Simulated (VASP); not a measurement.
# ZrSe2 in VASP: single point with PBE+D4

Aim: the single point of ZrSe2 with PBE+D4.

Program: VASP 6.6.1. These are calculated values, not measurements. Logs are shortened: lines on timing, memory, paths and dates and some standing lists are left out, and cuts for length are marked.

**1. The cell of the first run**

The cell holds a slab with vacuum, 3 atoms: a = 3.817 Å, b = 3.817 Å, c = 26.560 Å, α = 90.00°, β = 90.00°, γ = 120.00°.

**2. Single point, PBE+D4**

INCAR

```
SYSTEM = ZrSe2
PREC = Accurate
ENCUT = 400
EDIFF = 1E-6
ISMEAR = 0
SIGMA = 0.04
LREAL = .False.
LASPH = .True.
NELM = 120
ALGO = Normal
ISIF = 2
LWAVE = .False.
LCHARG = .False.
LDIPOL = .True.
IDIPOL = 3
DIPOL = 0.5 0.5 0.346
GGA = PE
IVDW = 13
NBANDS = 19
GGA_COMPAT = .False.
NELMDL = -8
```

KPOINTS

```
regular mesh
0
Gamma
  12 12 1
  0 0 0
```

POSCAR

```
ZrSe2
1.0
    3.8171518571      0.0000000000      0.0000000000
   -1.9085759286      3.3057504784      0.0000000000
    0.0000000000      0.0000000000     26.5600000000
Se Zr
2 1
Direct
    0.3333333333      0.6666666667      0.2868788092
    0.6666666667      0.3333333333      0.4046505318
    0.0000000000      0.0000000000      0.3457458879
```

Potentials or basis: VASP PAW PBE potentials, release 64 (Se, Zr_sv).

Command:

```sh
$ cat potpaw_PBE.64/Se/POTCAR potpaw_PBE.64/Zr_sv/POTCAR > POTCAR
$ mpirun -np 1 vasp_std > vasp.out
```

OUTCAR:

```text
SYSTEM = ZrSe2
   PREC = Accurate
   ENCUT = 400
   EDIFF = 1E-6
   ISMEAR = 0
   LREAL = .False.
   LASPH = .True.
   NELM = 120
   ISIF = 2
   GGA = PE
   IVDW = 13
   NELMDL = -8

 ion  position               nearest neighbor table
   1  0.333  0.667  0.287-   3 2.70   3 2.70   3 2.70
   2  0.667  0.333  0.405-   3 2.70   3 2.70   3 2.70
   3  0.000  0.000  0.346-   1 2.70   1 2.70   1 2.70   2 2.70   2 2.70   2 2.70

  LATTYP: Found a hexagonal cell.
 ALAT       =     3.8171518571
 C/A-ratio  =     6.9580674268

  Lattice vectors:

 A1 = (   3.8171518571,   0.0000000000,   0.0000000000)
 A2 = (  -1.9085759286,   3.3057504784,   0.0000000000)
 A3 = (   0.0000000000,   0.0000000000,  26.5600000000)

Analysis of symmetry for initial positions (statically):
=====================================================================
 Subroutine PRICEL returns:
 Original cell was already a primitive cell.

 Routine SETGRP: Setting up the symmetry group for a
 hexagonal supercell.

 Subroutine GETGRP returns: Found  6 space group operations
 (whereof  6 operations were pure point group operations)
 out of a pool of 24 trial point group operations.

The static configuration has the point symmetry C_3v.

Analysis of symmetry for dynamics (positions and initial velocities):
=====================================================================
 Subroutine PRICEL returns:
 Original cell was already a primitive cell.

 Routine SETGRP: Setting up the symmetry group for a
 hexagonal supercell.

 Subroutine GETGRP returns: Found  6 space group operations
 (whereof  6 operations were pure point group operations)
 out of a pool of 24 trial point group operations.

The dynamic configuration has the point symmetry C_3v.

 Subroutine INISYM returns: Found  6 space group operations
 (whereof  6 operations are pure point group operations),
 and found     1 'primitive' translations

----------------------------------------------------------------------------------------

                                     Primitive cell

  volume of cell :     335.1487

  direct lattice vectors                    reciprocal lattice vectors
     3.817151857  0.000000000  0.000000000     0.261975430  0.151251585  0.000000000
    -1.908575929  3.305750478  0.000000000     0.000000000  0.302503170  0.000000000
     0.000000000  0.000000000 26.560000000     0.000000000  0.000000000  0.037650602

  length of vectors
     3.817151857  3.817151857 26.560000000     0.302503170  0.302503170  0.037650602

  position of ions in fractional coordinates (direct lattice)
     0.333333333  0.666666667  0.286878809
     0.666666667  0.333333333  0.404650532
     0.000000000  0.000000000  0.345745888

  ion indices of the primitive-cell ions
   primitive index   ion index
                 1           1
                 2           2
                 3           3

----------------------------------------------------------------------------------------

 KPOINTS: regular mesh

Automatic generation of k-mesh.
 Grid dimensions read from file:
 generate k-points for:   12   12    1

 Generating k-lattice:

  Cartesian coordinates                     Fractional coordinates (reciprocal lattice)
     0.021831286  0.012604299  0.000000000     0.083333333  0.000000000  0.000000000
     0.000000000  0.025208598  0.000000000     0.000000000  0.083333333  0.000000000
     0.000000000  0.000000000  0.037650602     0.000000000  0.000000000  1.000000000

  Length of vectors
     0.025208598  0.025208598  0.037650602

  Shift w.r.t. Gamma in fractional coordinates (k-lattice)
     0.000000000  0.000000000  0.000000000

 Subroutine IBZKPT returns following result:
 ===========================================

 Found     19 irreducible k-points:

 Following reciprocal coordinates:
            Coordinates               Weight
  0.000000  0.000000  0.000000      1.000000
  0.083333  0.000000  0.000000      6.000000
  0.166667  0.000000  0.000000      6.000000
  0.250000 -0.000000  0.000000      6.000000
  0.333333  0.000000  0.000000      6.000000
  0.416667  0.000000  0.000000      6.000000
[... 11 lines left out ...]
  0.333333  0.250000  0.000000     12.000000
  0.333333  0.333333  0.000000      2.000000
   k-points           NKPTS =     19   k-points in BZ     NKDIM =     19   number of bands    NBANDS=     19
   number of dos      NEDOS =    301   number of ions     NIONS =      3
   total plane-waves  NPLWV = 141120
   dimension x,y,z NGX =    28 NGY =   28 NGZ =  180
   dimension x,y,z NGXF=    56 NGYF=   56 NGZF=  360
   ions per type =               2   1
   NGX,Y,Z   is equivalent  to a cutoff of  12.19, 12.19, 11.27 a.u.
   NGXF,Y,Z  is equivalent  to a cutoff of  24.39, 24.39, 22.53 a.u.
 SYSTEM =  ZrSe2
   PREC   = accura    normal or accurate (medium, high low for compatibility)
   ISTART =      0    job   : 0-new  1-cont  2-samecut
   ICHARG =      2    charge: 1-file 2-atom 10-const
   ISPIN  =      1    spin polarized calculation?
   LNONCOLLINEAR =      F non collinear calculations
   LSORBIT =      F    spin-orbit coupling
   LASPH  =      T    aspherical Exc in radial PAW
   ENCUT  =  400.0 eV  29.40 Ry    5.42 a.u.   6.22  6.22 43.31*2*pi/ulx,y,z
   NELM   =    120;   NELMIN=  2; NELMDL= -8     # of ELM steps
   EDIFF  = 0.1E-05   stopping-criterion for ELM
   LREAL  =      F    real-space projection
   EDIFFG = 0.1E-04   stopping-criterion for IOM
   NSW    =      0    number of steps for IOM
   IBRION =     -1    ionic relax: 0-MD 1-quasi-New 2-CG
   NFREE  =      0    steps in history (QN), initial steepest desc. (CG)
   ISIF   =      2    stress and relaxation
   ISYM   =      2    0-nonsym 1-usesym 2-fastsym
   POTIM  = 0.5000    time-step for ionic-motion
   TEBEG  =    0.0;   TEEND  =   0.0 temperature during run
   PSTRESS=    0.0 pullay stress
   NELECT =      24.0000    total number of electrons
   NUPDOWN=      -1.0000    fix difference up-down
   EMIN   =  10.00;   EMAX   =-10.00  energy-range for DOS
   EFERMI =   0.00;   METHOD = LEGACY
   ISMEAR =     0;   SIGMA  =   0.04  broadening in eV -4-tet -1-fermi 0-gaus
   EFERMI_NEDOS =   21; number of points for ismear=-14 and -15
   IALGO  =     38    algorithm
   IMIX   =      4    mixing-type and parameters
     AMIX     =   0.40;   BMIX     =  1.00
     AMIX_MAG =   1.60;   BMIX_MAG =  1.00
  volume/ion in A,a.u.               =     111.72       753.90
  Fermi-wavevector in a.u.,A,eV,Ry     =   0.679829  1.284690  6.288161  0.462167
  Thomas-Fermi vector in A             =   1.758141
   LORBIT       =      0    0 simple, 1 ext, 2 COOP (PROOUT), +10 PAW based schemes
   GGA     = PE    functional components
   LHFCALC =     F    Hartree Fock is set to
   AEXX    =    0.0000 exact exchange contribution
   IVDW    =    13    specifies the selected vdW correction
   LEPSILON=     F    determine dielectric tensor
   LRPA    =     F    only Hartree local field effects (RPA)
 non-spin polarized calculation
 Gauss-broadening in eV      SIGMA  =   0.04
  energy-cutoff  :      400.00
  volume of cell :      335.15
 maximum number of plane-waves:      6135
 NGX is ok and might be reduce to    28
   NGX = 13   NGY = 13   NGZ = 87

 dipolmoment           0.000000      0.000000     -0.000001 electrons x Angstroem

 number of electron      24.0000000 magnetization

 dipolmoment           0.000000      0.000000      0.000166 electrons x Angstroem

 Free energy of the ion-electron system (eV)
  ---------------------------------------------------
  ext. energy  EPLUGINS =         0.00000000
  ---------------------------------------------------
  free energy    TOTEN  =       -19.59175627 eV

  energy without entropy =      -19.59175627  energy(sigma->0) =      -19.59175627

 E-fermi :  -3.1362     XC(G=0):  -2.5725

 val. band max:       -3.4088639441   @ k =   0.0000   0.0000   0.0000
 cond. band min:      -2.8244900544   @ k =   0.5000  -0.0000   0.0000
 fundamental gap:      0.5843738896
 Fermi energy:        -3.1361504487

 k-point     1 :       0.0000    0.0000    0.0000
  band No.  band energies     occupation
      1     -52.8480      2.00000
      2     -30.8823      2.00000
      3     -30.7786      2.00000
      4     -30.7786      2.00000
      5     -16.2664      2.00000
      6     -15.3716      2.00000
[... 11 lines left out ...]
     18       1.1516      0.00000
     19       1.9026      0.00000

 k-point     2 :       0.0833    0.0000    0.0000
  band No.  band energies     occupation
      1     -52.8472      2.00000
      2     -30.8796      2.00000
      3     -30.7901      2.00000
      4     -30.7811      2.00000
      5     -16.2072      2.00000
      6     -15.3710      2.00000
[... 11 lines left out ...]
     18       1.3948      0.00000
     19       2.0303      0.00000

 k-point     3 :       0.1667    0.0000    0.0000
  band No.  band energies     occupation
      1     -52.8452      2.00000
      2     -30.8724      2.00000
      3     -30.8214      2.00000
      4     -30.7878      2.00000
      5     -16.0418      2.00000
      6     -15.3684      2.00000
[... 11 lines left out ...]
     18       1.9561      0.00000
     19       2.3606      0.00000

 k-point     4 :       0.2500   -0.0000    0.0000
  band No.  band energies     occupation
      1     -52.8425      2.00000
      2     -30.8673      2.00000
      3     -30.8591      2.00000
      4     -30.7970      2.00000
      5     -15.8100      2.00000
      6     -15.3582      2.00000
[... 11 lines left out ...]
     18       2.5032      0.00000
     19       2.8242      0.00000

 k-point     5 :       0.3333    0.0000    0.0000
  band No.  band energies     occupation
      1     -52.8397      2.00000
      2     -30.9067      2.00000
      3     -30.8517      2.00000
      4     -30.8063      2.00000
      5     -15.5940      2.00000
      6     -15.3138      2.00000
[... 11 lines left out ...]
     18       2.5671      0.00000
     19       3.3747      0.00000

 k-point     6 :       0.4167    0.0000    0.0000
  band No.  band energies     occupation
      1     -52.8377      2.00000
      2     -30.9371      2.00000
      3     -30.8444      2.00000
      4     -30.8130      2.00000
      5     -15.4981      2.00000
      6     -15.2037      2.00000
[... 11 lines left out ...]
     18       2.2381      0.00000
     19       2.8530      0.00000

 k-point     7 :       0.5000   -0.0000    0.0000
  band No.  band energies     occupation
      1     -52.8370      2.00000
      2     -30.9481      2.00000
      3     -30.8418      2.00000
      4     -30.8154      2.00000
      5     -15.4812      2.00000
      6     -15.1413      2.00000
[... 11 lines left out ...]
     18       2.1157      0.00000
     19       2.6411      0.00000

 k-point     8 :       0.0833    0.0833    0.0000
  band No.  band energies     occupation
      1     -52.8459      2.00000
      2     -30.8747      2.00000
      3     -30.8109      2.00000
      4     -30.7862      2.00000
      5     -16.0947      2.00000
      6     -15.3696      2.00000
[... 146 lines left out ...]
 k-point    15 :       0.3333    0.1667    0.0000
  band No.  band energies     occupation
      1     -52.8370      2.00000
      2     -30.9257      2.00000
      3     -30.8434      2.00000
      4     -30.8369      2.00000
      5     -15.4004      2.00000
      6     -15.2309      2.00000
[... 11 lines left out ...]
     18       3.1760      0.00000
     19       3.5622      0.00000

 k-point    16 :       0.4167    0.1667    0.0000
  band No.  band energies     occupation
      1     -52.8364      2.00000
      2     -30.9331      2.00000
      3     -30.8426      2.00000
      4     -30.8398      2.00000
      5     -15.3912      2.00000
      6     -15.1716      2.00000
[... 11 lines left out ...]
     18       3.1215      0.00000
     19       3.3604      0.00000

 k-point    17 :       0.2500    0.2500    0.0000
  band No.  band energies     occupation
      1     -52.8370      2.00000
      2     -30.9149      2.00000
      3     -30.8508      2.00000
      4     -30.8405      2.00000
      5     -15.3190      2.00000
      6     -15.3153      2.00000
[... 11 lines left out ...]
     18       3.7112      0.00000
     19       3.7951      0.00000

 k-point    18 :       0.3333    0.2500    0.0000
  band No.  band energies     occupation
      1     -52.8360      2.00000
      2     -30.9162      2.00000
      3     -30.8666      2.00000
      4     -30.8386      2.00000
      5     -15.3099      2.00000
      6     -15.2185      2.00000
[... 11 lines left out ...]
     18       3.7939      0.00000
     19       3.9380      0.00000

 k-point    19 :       0.3333    0.3333    0.0000
  band No.  band energies     occupation
      1     -52.8356      2.00000
      2     -30.8948      2.00000
      3     -30.8947      2.00000
      4     -30.8374      2.00000
      5     -15.2467      2.00000
      6     -15.2438      2.00000
[... 11 lines left out ...]
     18       3.9852      0.00000
     19       4.4815      0.00000

------------------------ aborting loop because EDIFF is reached ----------------------------------------

 vacuum level on the upper side and lower side of the slab       (xc-potential included)        -0.006        -0.008

  DFT-D4 for vdW energy calculation

  Edisp (eV):   -0.65775

  FORCE on cell =-STRESS in cart. coord.  units (eV):
  Direction    XX          YY          ZZ          XY          YZ          ZX
  --------------------------------------------------------------------------------------
  -------------------------------------------------------------------------------------
  Total      -0.81572    -0.81572     0.02603     0.00000     0.00000     0.00000
  in kB      -3.89954    -3.89954     0.12444     0.00000     0.00000     0.00000
  external pressure =       -2.56 kB  Pullay stress =        0.00 kB

 VOLUME and BASIS-vectors are now :
 -----------------------------------------------------------------------------
  energy-cutoff  :      400.00
  volume of cell :      335.15
      direct lattice vectors                 reciprocal lattice vectors
     3.817151857  0.000000000  0.000000000     0.261975430  0.151251585  0.000000000
    -1.908575929  3.305750478  0.000000000     0.000000000  0.302503170  0.000000000
     0.000000000  0.000000000 26.560000000     0.000000000  0.000000000  0.037650602

 POSITION                                       TOTAL-FORCE (eV/Angst)
 -----------------------------------------------------------------------------------
     -0.00000      2.20383      7.61950        -0.000000     -0.000000     -0.023425
      1.90858      1.10192     10.74752         0.000000     -0.000000      0.016919
      0.00000      0.00000      9.18301        -0.000000      0.000000      0.006506
 -----------------------------------------------------------------------------------
    total drift:                                0.000000     -0.000000     -0.000016

  FREE ENERGIE OF THE ION-ELECTRON SYSTEM (eV)
  ---------------------------------------------------
  free  energy   TOTEN  =       -20.2495064196 eV

  energy  without entropy=      -20.2495064196  energy(sigma->0) =      -20.24950642

 vacuum level on the upper side and lower side of the slab         2.248         2.248
```

It took 2.7 min on 1 thread of Intel Xeon 8481C, shared host; peak memory 0.38 GiB.

Results:

| Item | Value |
| --- | --- |
| Free energy | -20.2495 eV |
| Largest force | 0.023 eV/Å |
| Band gap on the k mesh | 0.58 eV (least direct gap 1.14 eV) |
| Dispersion energy per atom | -0.219 eV |

Forces on the atoms (eV/Å):
```
Se   0.000  0.000 -0.023
Se   0.000  0.000  0.017
Zr   0.000  0.000  0.007
```

Levels at points of the mesh, in eV from the valence-band top:
| k point | band 8 | band 9 | band 10 | band 11 | band 12 | band 13 | band 14 | band 15 | band 16 | band 17 |
| --- | --- | --- | --- | --- | --- | --- | --- | --- | --- | --- |
| (0.00, 0.00, 0.00) | -2.51 | -2.51 | -1.03 | 0.00 | 0.00 | 1.14 | 1.14 | 1.80 | 4.54 | 4.56 |
| (0.50, 0.00, 0.00) | -3.06 | -2.43 | -2.41 | -1.42 | -1.05 | 0.58 | 2.57 | 2.90 | 4.80 | 5.29 |

Caveat: semilocal functionals underestimate gaps, and a narrow one can read as zero.
